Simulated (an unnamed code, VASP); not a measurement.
# LuTa2 in VASP and in the unnamed code

```
Lu Ta
1.0
     5.10919    0.00000    0.00000
    -2.55459    4.42469    0.00000
     0.00000    0.00000    2.87554
Lu Ta
1 2
Direct
  0.00000 0.00000 0.00000
  0.33333 0.66667 0.00000
  0.66667 0.33333 0.00000
```

Alike in both runs: functional PBE; k mesh 6 × 6 × 6; occupations gaussian, width 0.1 eV; no spin polarisation.

The unnamed code relaxed the structure, and its values are those at the end. VASP's run is a single point on that final structure, the one shown.

```csv
,VASP,unnamed code
version,VASP 6.6.1,unnamed code
potentials or method,"VASP PAW PBE potentials, release 64 (Lu, Ta_pv)","scalar-relativistic, plane waves, PAW"
plane-wave cutoff (eV),520,420
valence electrons in the cell,47,51
```

VASP gave:

| Quantity | Value |
| --- | --- |
| gap on the k mesh at the Fermi level (eV) | none |
| pressure (GPa) | 0.2 |

**Question.** What did the unnamed code give for the same quantities?

**Answer.** gap on the k mesh at the Fermi level (eV): none; pressure (GPa): 0.1.

A gap of «none» marks a metal or a gap that the smearing closes. VASP's potentials hold 47 valence electrons a cell and the unnamed code's 51, so a difference there can come from the potentials and not from the codes.

The k mesh is coarse, so the values compare programs but aren't converged. Neither program's run includes spin-orbit coupling.

Cost of the runs:

- unnamed code: 36 s of wall time on 1 thread of an Arm Neoverse V2, started by `dft run input.yaml --threads 1 --pin off --max-ram 2560MiB --backend cpu --events-out ev --progress --plain --runs-dir out`.

Each run was timed once on a host shared with other jobs, which can slow it. The unnamed code's time covers its whole relaxation, of 9 steps. The unnamed code was a development build.
